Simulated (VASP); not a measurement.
Runs of VASP 6.6.1 on BaZrO3. The structure is that of space group Pm-3m (No. 221), or close to it. The cells are those of the table. 

```tsv
level	cell	gap on the mesh (eV)	pressure (GPa)
PBE	a = 4.209 Å, 5 atoms	(c)	2.9
PBEsol	a = 4.163 Å, 5 atoms	3.15	3.2
PBE	a = 4.184 Å, 5 atoms	3.21	5.9
PBEsol	a = 4.219 Å, 5 atoms	(a)	-3.3
PBEsol	a = 4.191 Å, 5 atoms	(b)	-0.2
```

Alike in all rows: task single point; potentials or basis VASP PAW PBE potentials, release 64 (Ba_sv, Zr_sv, O_h); no spin polarisation; k mesh 6 × 6 × 6; cutoff (eV) 1340; smearing fermi-dirac 0.05 eV.

Q: Fill in the values left out.

A: (a) 3.07; (b) 3.11; (c) 3.17.

Caveats: spin-orbit coupling is left out, which moves the levels of the heavy elements; the PAW data sets were made with another functional, which shifts forces and pressure a little (at least some runs); the cell stands under pressure (at least some runs); the cell stands under tension (at least some runs).

A k mesh can miss the band edges, and the runs leave out spin-orbit coupling on Ba, Zr.

Wall-clock times with 5 atoms in the input: PBEsol single point (3 runs), 93 s to 3.1 min each; PBE single point (2 runs), 2.1 to 2.6 min each. They ran on one MPI rank of various AMD EPYC and Intel Xeon processors. Each time covers all that its run computed. The hosts were shared with other jobs, which can slow a run.
